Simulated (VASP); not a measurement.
# Al24N23 (a cell with a defect) in VASP: a series of runs

Runs on Al24N23 (a cell with a defect). Level: PBE. Tasks: single point.

Everything below comes from runs of VASP 6.6.1. Logs are shortened: lines on timing, memory, paths and dates and some standing lists are left out, and cuts for length are marked.

### Step 1. The cell of the first run

The cell holds a defect, 47 atoms: a = 7.340 Å, b = 7.340 Å, c = 10.584 Å, α = 108.62°, β = 108.62°, γ = 94.54°.

### Step 2. Single point, PBE, collinear spin

INCAR reads:

```
PREC     = Accurate       # precision mode
ENCUT    = 520            # plane-wave cutoff, eV
EDIFF    = 1E-7           # SCF threshold, eV
ISMEAR   = 0              # smearing method
SIGMA    = 0.05           # smearing width, eV
LREAL    = Auto         
LASPH    = True           # aspherical terms in the spheres
NELM     = 150            # most SCF steps
ALGO     = Normal         # electronic algorithm
ISIF     = 2              # what is computed and relaxed
LWAVE    = False          # write WAVECAR
LCHARG   = True           # write CHGCAR
ISPIN    = 2              # spin polarisation
MAGMOM   = 0.5 0 0 0 0 0 0 0 0 0 0 0 0.5 0 0.5 0 0 0 0 0 0 0 0 0.5 0 0 0 0 0 0 0 0 0 0 0 0 0 0 0 0 0 0 0 0 0 0 0 # initial moments
LORBIT   = 11             # projections on sites
GGA      = PE             # functional
LELF     = True           # ELF
LVHAR    = True         
NBANDS   = 126            # bands
LUSENCCL = False
```

KPOINTS reads:

```
Automatic mesh
0
Gamma
  2 2 2
```

POSCAR reads:

```
Al24N23
1.0
   -4.6695000000      2.6959370000      4.9810000000
    4.6695000000     -2.6959370000      4.9810000000
    4.6695000000      8.0878110000     -4.9810000000
Al N
24 23
Direct
    0.1615461902      0.0101704293      0.1664532736
    0.6662205517      0.4974646515      0.1669146829
    0.4974109491      0.8290352791      0.3327985490
   -0.0002917272      0.3343712014      0.3343116573
    0.8339999717      0.6680038053      0.5013588698
    0.3338736477      0.1668939275      0.4983854043
    0.1668388244      0.5001703044      0.6669332647
    0.6667757194      0.0000141977      0.6666886799
    0.4991836615      0.3333683267      0.8323744992
    0.0021522721      0.8354613984      0.8351818579
    0.8319190663      0.1669255251     -0.0005900577
    0.3312930119      0.6629952729      0.0007674600
    0.2404692447      0.4078839292      0.1663425879
    0.7450206858      0.9150512636      0.1668752459
    0.5851457509      0.2405217319      0.3235445342
    0.0817252096      0.7523804778      0.3331949090
    0.9186265637      0.0826994662      0.5016720482
    0.4167568271      0.5817075331      0.4989930193
    0.2530526325      0.9178105171      0.6696777638
    0.7500253507      0.4149575134      0.6640041583
    0.5833879679      0.7480729670      0.8320930494
    0.0843226829      0.2495629028      0.8345399218
    0.9148574987      0.5859816084      0.0001782356
    0.4275996999      0.0844037116      0.0107799492
    0.8556042015      0.6906473609      0.1667779655
    0.6923375471      0.0174694035      0.3360357864
    0.1894063255      0.5271352520      0.3346907524
    0.0273519494      0.8587773561      0.5026391880
    0.5240303847      0.3535744435      0.4930969095
    0.3583018599      0.6898580289      0.6661862946
    0.8588643704      0.1904405373      0.6673230491
    0.6909425148      0.5230230219      0.8309073878
    0.1975319053      0.0273159627      0.8403184938
    0.0206350605      0.3594329523     -0.0015144127
    0.5227956847      0.8488156256     -0.0020843240
    0.4365097366      0.5982622282      0.1667641511
    0.9314580567      0.1079863289      0.1669161821
    0.7762244566      0.4435583369      0.3352499001
    0.2735729807      0.9431676910      0.3302878893
    0.1080295949      0.2742794869      0.5001142252
    0.6069722562      0.7737383959      0.5006181123
    0.4410799978      0.1080372304      0.6656952131
    0.9420879381      0.6091454956      0.6679764135
    0.7745486030      0.9410367559      0.8336093133
    0.2730514971      0.4399376994      0.8329749993
    0.1097609464      0.7792059078      0.0030405313
    0.6072960309      0.2750803386     -0.0013385209
```

Potentials or basis: VASP PAW PBE potentials, release 64 (Al, N).

Command:

```console
cat potpaw_PBE.64/Al/POTCAR potpaw_PBE.64/N/POTCAR > POTCAR
mpirun -np 1 vasp_std > vasp.out
```

OUTCAR:

```text
PREC = Accurate
   ENCUT = 520
   EDIFF = 1E-7
   ISMEAR = 0
   LREAL = Auto
   LASPH = True
   NELM = 150
   ISIF = 2
   ISPIN = 2
   LORBIT = 11
   GGA = PE

 ion  position               nearest neighbor table
   1  0.162  0.010  0.166-  37 1.89  46 1.90  39 1.90  13 2.93  24 3.05  11 3.05   4 3.05  15 3.06
                            14 3.08  10 3.09   6 3.10  23 3.11  16 3.11  12 3.19   3 3.19
   2  0.666  0.497  0.167-  47 1.89  38 1.89  36 1.89  25 1.91  24 3.02  15 3.02  14 3.07  16 3.08
                            23 3.08  11 3.10   4 3.10   3 3.11  12 3.11   5 3.12   9 3.12  13 3.14
   3  0.497  0.829  0.333-  41 1.89  26 1.89  39 1.90  36 1.91  18 3.05  14 3.06  16 3.06  15 3.08
                            12 3.10  17 3.11   5 3.11   2 3.11  13 3.11   6 3.11   8 3.12   1 3.19
   4  1.000  0.334  0.334-  38 1.88  40 1.89  37 1.89  27 1.90  13 3.01  15 3.02   1 3.05  18 3.07
                            17 3.08  16 3.08  14 3.10   2 3.10   7 3.11   6 3.11   5 3.11  11 3.13
   5  0.834  0.668  0.501-  38 1.88  43 1.89  41 1.89  28 1.91  20 3.05  17 3.06  18 3.07  16 3.07
                            19 3.09   8 3.10   3 3.11   7 3.11   4 3.11  10 3.12   2 3.12  15 3.14
   6  0.334  0.167  0.498-  39 1.89  40 1.89  42 1.90  29 1.90  18 3.06  20 3.06  16 3.06  17 3.08
                            19 3.10   1 3.10   4 3.11   3 3.11   9 3.12   8 3.12   7 3.12  15 3.13
   7  0.167  0.500  0.667-  45 1.89  43 1.89  40 1.89  30 1.90  20 3.06  21 3.06  19 3.07  17 3.07
                            18 3.08  22 3.08   9 3.10   4 3.11   5 3.11  12 3.12  10 3.12   6 3.12
   8  0.667  0.000  0.667-  41 1.89  42 1.89  44 1.89  31 1.90  19 3.06  17 3.07  20 3.07  21 3.07
                            22 3.08  18 3.08   5 3.10  11 3.11   9 3.11   3 3.12   6 3.12  10 3.12
   9  0.499  0.333  0.832-  47 1.88  42 1.89  45 1.89  32 1.91  19 3.05  21 3.06  22 3.07  23 3.07
[... 52 lines left out ...]
  46  0.110  0.779  0.003-  10 1.89  12 1.90   1 1.90  23 1.92
  47  0.607  0.275  0.999-  11 1.88   9 1.88   2 1.89  24 1.91

  LATTYP: Found a face centered orthorhombic cell.
 ALAT       =     9.9620000000
 B/A-ratio  =     1.0824882801
 C/A-ratio  =     1.8749246712

  Lattice vectors:

 A1 = (   9.3390000000,   5.3918740000,   0.0000000000)
 A2 = (   4.6695000000,   8.0878110000,   4.9810000000)
 A3 = (   4.6695000000,  -2.6959370000,   4.9810000000)

Analysis of symmetry for initial positions (statically):
=====================================================================
 Subroutine PRICEL returns:
 Original cell was already a primitive cell.

 Routine SETGRP: Setting up the symmetry group for a
 face centered orthorhombic supercell.

 Subroutine GETGRP returns: Found  1 space group operations
 (whereof  1 operations were pure point group operations)
 out of a pool of  8 trial point group operations.

The static configuration has the point symmetry C_1 .

Analysis of symmetry for dynamics (positions and initial velocities):
=====================================================================
 Subroutine PRICEL returns:
 Original cell was already a primitive cell.

 Routine SETGRP: Setting up the symmetry group for a
 face centered orthorhombic supercell.

 Subroutine GETGRP returns: Found  1 space group operations
 (whereof  1 operations were pure point group operations)
 out of a pool of  8 trial point group operations.

The dynamic configuration has the point symmetry C_1 .

Analysis of structural, dynamic, and magnetic symmetry:
=====================================================================
 Subroutine PRICEL returns:
 Original cell was already a primitive cell.

 Routine SETGRP: Setting up the symmetry group for a
 face centered orthorhombic supercell.

 Subroutine GETGRP returns: Found  1 space group operations
 (whereof  1 operations were pure point group operations)
 out of a pool of  8 trial point group operations.

The overall configuration has the point symmetry C_1 .

 Subroutine INISYM returns: Found  1 space group operations
 (whereof  1 operations are pure point group operations),
 and found     1 'primitive' translations

----------------------------------------------------------------------------------------

                                     Primitive cell
[... 162 lines left out ...]
   ENCUT  =  520.0 eV  38.22 Ry    6.18 a.u.  13.65 13.65 19.68*2*pi/ulx,y,z
   NELM   =    150;   NELMIN=  2; NELMDL= -5     # of ELM steps
   EDIFF  = 0.1E-06   stopping-criterion for ELM
   LREAL  =      T    real-space projection
   EDIFFG = 0.1E-05   stopping-criterion for IOM
   NSW    =      0    number of steps for IOM
   IBRION =     -1    ionic relax: 0-MD 1-quasi-New 2-CG
   NFREE  =      0    steps in history (QN), initial steepest desc. (CG)
   ISIF   =      2    stress and relaxation
   ISYM   =      2    0-nonsym 1-usesym 2-fastsym
   POTIM  = 0.5000    time-step for ionic-motion
   TEBEG  =    0.0;   TEEND  =   0.0 temperature during run
   PSTRESS=    0.0 pullay stress
   NELECT =     187.0000    total number of electrons
   NUPDOWN=      -1.0000    fix difference up-down
   EMIN   =  10.00;   EMAX   =-10.00  energy-range for DOS
   EFERMI =   0.00;   METHOD = LEGACY
   ISMEAR =     0;   SIGMA  =   0.05  broadening in eV -4-tet -1-fermi 0-gaus
   EFERMI_NEDOS =   21; number of points for ismear=-14 and -15
   IALGO  =     38    algorithm
   IMIX   =      4    mixing-type and parameters
     AMIX     =   0.40;   BMIX     =  1.00
     AMIX_MAG =   1.60;   BMIX_MAG =  1.00
  volume/ion in A,a.u.               =      10.67        72.03
  Fermi-wavevector in a.u.,A,eV,Ry     =   1.178220  2.226513 18.887648  1.388203
  Thomas-Fermi vector in A             =   2.314553
   LORBIT       =     11    0 simple, 1 ext, 2 COOP (PROOUT), +10 PAW based schemes
   GGA     = PE    functional components
   LHFCALC =     F    Hartree Fock is set to
   AEXX    =    0.0000 exact exchange contribution
   IVDW    =     0    specifies the selected vdW correction
   LEPSILON=     F    determine dielectric tensor
   LRPA    =     F    only Hartree local field effects (RPA)
 spin polarized calculation
 Gauss-broadening in eV      SIGMA  =   0.05
  energy-cutoff  :      520.00
  volume of cell :      501.63
 maximum number of plane-waves:     13533
 NGX is ok and might be reduce to    56

 number of electron     186.9999995 magnetization       0.9997810

 Free energy of the ion-electron system (eV)
  ---------------------------------------------------
  ext. energy  EPLUGINS =         0.00000000
  ---------------------------------------------------
  free energy    TOTEN  =      -343.11327825 eV

  energy without entropy =     -343.11327825  energy(sigma->0) =     -343.11327825

 E-fermi :   9.5778     XC(G=0): -10.8470

 val. band max:        9.3692492378   @ k =   0.0000   0.5000   0.0000
 cond. band min:       9.7864847631   @ k =   0.5000   0.0000   0.0000
 fundamental gap:      0.4172355253
 Fermi energy:         9.5778170387

 spin component 1

 k-point     1 :       0.0000    0.0000    0.0000
  band No.  band energies     occupation
      1      -9.0853      1.00000
      2      -8.1728      1.00000
      3      -8.0907      1.00000
      4      -7.4897      1.00000
      5      -7.4703      1.00000
      6      -7.4579      1.00000
[... 853 lines left out ...]
    104      12.5916      0.00000
    105      12.7722      0.00000
 Fermi energy:         9.5778170387

 spin component 2

 k-point     1 :       0.0000    0.0000    0.0000
  band No.  band energies     occupation
      1      -9.0706      1.00000
      2      -8.1581      1.00000
      3      -8.0755      1.00000
      4      -7.4678      1.00000
      5      -7.4468      1.00000
      6      -7.4428      1.00000
[... 853 lines left out ...]
    104      12.6197      0.00000
    105      12.7840      0.00000
 [bands above 105 left out]

------------------------ aborting loop because EDIFF is reached ----------------------------------------

  FORCE on cell =-STRESS in cart. coord.  units (eV):
  Direction    XX          YY          ZZ          XY          YZ          ZX
  --------------------------------------------------------------------------------------
  -------------------------------------------------------------------------------------
  Total       10.6752250      7.8524390      9.8459096     -2.6988559      1.5073161     -2.4143028
  in kB       34.0958067     25.0800563     31.4470405     -8.6199278      4.8142459     -7.7110882
  external PRESSURE =      30.2076345 kB  Pullay stress =       0.0000000 kB

 VOLUME and BASIS-vectors are now :
 -----------------------------------------------------------------------------
  energy-cutoff  :      520.00
  volume of cell :      501.63
      direct lattice vectors                 reciprocal lattice vectors
    -4.669500000  2.695937000  4.981000000    -0.053538923  0.092732137  0.100381450
     4.669500000 -2.695937000  4.981000000     0.107077846  0.000000000  0.100381450
     4.669500000  8.087811000 -4.981000000     0.053538923  0.092732137  0.000000000

 POSITION                                       TOTAL-FORCE (eV/Angst)
 -----------------------------------------------------------------------------------
      0.07040      1.75434      0.02622         0.016081      0.007534     -0.013398
     -0.00860      1.80493      4.96491        -0.003089     -0.000968     -0.006225
      3.10252      1.79757      4.94936         0.005509      0.007720     -0.005391
     -1.54572      4.49756      4.97984        -0.001005     -0.002296      0.009571
      1.56598      4.50241      4.98421        -0.001610     -0.005174     -0.003100
      1.54750      4.48101      0.01187         0.004788     -0.002382      0.003864
[... 39 lines left out ...]
      3.14017     -1.78019      4.41280        -0.001738     -0.002980      0.005909
      3.11197      8.97262     -0.57922        -0.002636     -0.001785      0.006887
 -----------------------------------------------------------------------------------
    total drift:                                0.002863     -0.002434      0.012909

  FREE ENERGIE OF THE ION-ELECTRON SYSTEM (eV)
  ---------------------------------------------------
  free  energy   TOTEN  =      -343.1132782514 eV

  energy  without entropy=     -343.1132782512  energy(sigma->0) =     -343.11327825

 total charge

# of ion       s       p       d       tot
------------------------------------------
    1        0.376   0.410   0.000   0.786
    2        0.367   0.440   0.000   0.808
    3        0.367   0.436   0.000   0.803
    4        0.369   0.442   0.000   0.811
    5        0.369   0.440   0.000   0.809
    6        0.368   0.439   0.000   0.807
[... 39 lines left out ...]
   46        1.224   2.623   0.000   3.848
   47        1.227   2.635   0.000   3.862
--------------------------------------------------
tot         37.036  70.990   0.000 108.026

 magnetization (x)

# of ion       s       p       d       tot
------------------------------------------
    1        0.012   0.019   0.000   0.030
    2       -0.000  -0.000   0.000  -0.000
    3       -0.000   0.000   0.000   0.000
    4       -0.000  -0.000   0.000  -0.001
    5        0.001   0.002   0.000   0.003
    6        0.000   0.000   0.000   0.000
[... 39 lines left out ...]
   46        0.000  -0.000   0.000   0.000
   47        0.004   0.014   0.000   0.018
--------------------------------------------------
tot          0.109   0.246   0.000   0.355
```

It took 4.8 min on 1 × NVIDIA H100 80GB with 1 thread of AMD EPYC 7R13 (Zen 3), shared host; peak memory 1.9 GiB.

Results:

| Quantity | Value |
| --- | --- |
| Free energy | -343.1133 eV |
| Pressure | 3.0 GPa |
| Largest force | 0.022 eV/Å |
| Band gap on the k mesh | 0.42 eV |
| Net moment | 1.00 μB per cell |
| Site moments | Al +0.03, -0.00, +0.00, +0.05, +0.01, +0.04 (each value once); N -0.00, +0.03, +0.02, +0.00, +0.04 (each value once) μB |
| Valence electrons inside the program's atomic spheres | Al 0.79, 0.81, 0.80, 0.78 (each value once); N 3.86, 3.87, 3.84, 3.85 (each value once) |

Forces on the atoms (eV/Å):
```
Al   0.016  0.008 -0.013
Al  -0.003 -0.001 -0.006
Al   0.006  0.008 -0.005
Al  -0.001 -0.002  0.010
Al  -0.002 -0.005 -0.003
Al   0.005 -0.002  0.004
Al  -0.004  0.000  0.005
Al   0.000  0.001  0.004
Al   0.000  0.007  0.002
Al   0.002 -0.002 -0.002
Al   0.004  0.003  0.006
Al  -0.002 -0.007  0.001
Al   0.006  0.003 -0.005
Al  -0.002  0.002  0.006
Al  -0.005 -0.010  0.013
Al  -0.007  0.011  0.005
Al   0.001 -0.009  0.000
Al   0.005  0.002  0.005
Al  -0.002 -0.003 -0.002
Al  -0.003  0.002 -0.002
Al   0.010  0.005  0.007
Al  -0.002 -0.005  0.002
Al   0.000 -0.003  0.003
Al  -0.009 -0.001  0.014
N    0.000  0.002 -0.007
N   -0.009 -0.008 -0.001
N    0.010 -0.001 -0.001
N    0.000 -0.005 -0.004
N    0.007 -0.002 -0.002
N    0.001 -0.002 -0.005
N    0.003  0.001 -0.003
N   -0.001  0.006 -0.002
N    0.011  0.009 -0.005
N   -0.004  0.002 -0.006
N   -0.004  0.007  0.000
N   -0.013  0.008  0.000
N    0.001 -0.010 -0.012
N    0.002 -0.002 -0.001
N   -0.008  0.002 -0.005
N   -0.003  0.003 -0.003
N   -0.005  0.000  0.002
N    0.001 -0.003  0.000
N    0.002 -0.002  0.002
N   -0.006 -0.002 -0.005
N    0.003  0.003 -0.002
N   -0.002 -0.003  0.006
N   -0.003 -0.002  0.007
```

Stress tensor (GPa, compression positive):
```
 3.41 -0.86 -0.77
-0.86  2.51  0.48
-0.77  0.48  3.14
```

Levels at points of the mesh, in eV from the valence-band top:
Spin up:
```csv
k point,band 92,band 93,band 94,band 95,band 96,band 97
"(0.00, 0.00, 0.00)",-3.54,-3.41,-0.03,0.72,0.82,1.18
"(0.50, 0.00, 0.00)",-3.79,-3.29,-0.44,0.75,1.02,2.20
"(0.00, 0.50, 0.50)",-3.78,-3.28,0.00,0.52,0.77,1.99
"(0.00, 0.50, 0.00)",-3.78,-3.28,0.00,0.52,0.77,1.99
"(0.50, 0.00, 0.50)",-3.79,-3.29,-0.44,0.75,1.02,2.21
"(0.50, 0.50, 0.00)",-3.75,-3.33,-0.32,0.72,0.90,2.63
"(0.00, 0.00, 0.50)",-3.43,-3.21,-0.04,0.48,0.75,1.99
"(0.50, 0.50, 0.50)",-3.85,-3.34,-0.30,0.67,0.96,1.95
```
Spin down:
```tsv
k point	band 91	band 92	band 93	band 94	band 95	band 96
(0.00, 0.00, 0.00)	-3.62	-3.41	-3.29	0.79	0.85	1.00
(0.50, 0.00, 0.00)	-3.79	-3.78	-3.06	0.42	0.89	1.13
(0.00, 0.50, 0.50)	-3.80	-3.77	-3.06	0.55	0.86	0.97
(0.00, 0.50, 0.00)	-3.80	-3.77	-3.06	0.55	0.85	0.97
(0.50, 0.00, 0.50)	-3.79	-3.78	-3.06	0.42	0.89	1.13
(0.50, 0.50, 0.00)	-3.76	-3.73	-3.09	0.54	0.83	1.01
(0.00, 0.00, 0.50)	-3.66	-3.42	-3.00	0.58	0.72	0.97
(0.50, 0.50, 0.50)	-3.87	-3.85	-3.10	0.59	0.77	1.08
```

Caveat: the k points lie up to 0.46 Å⁻¹ apart.

[end of part 1 of 2]

The gap in the log of VASP goes by the Fermi energy; the results here count the filled bands.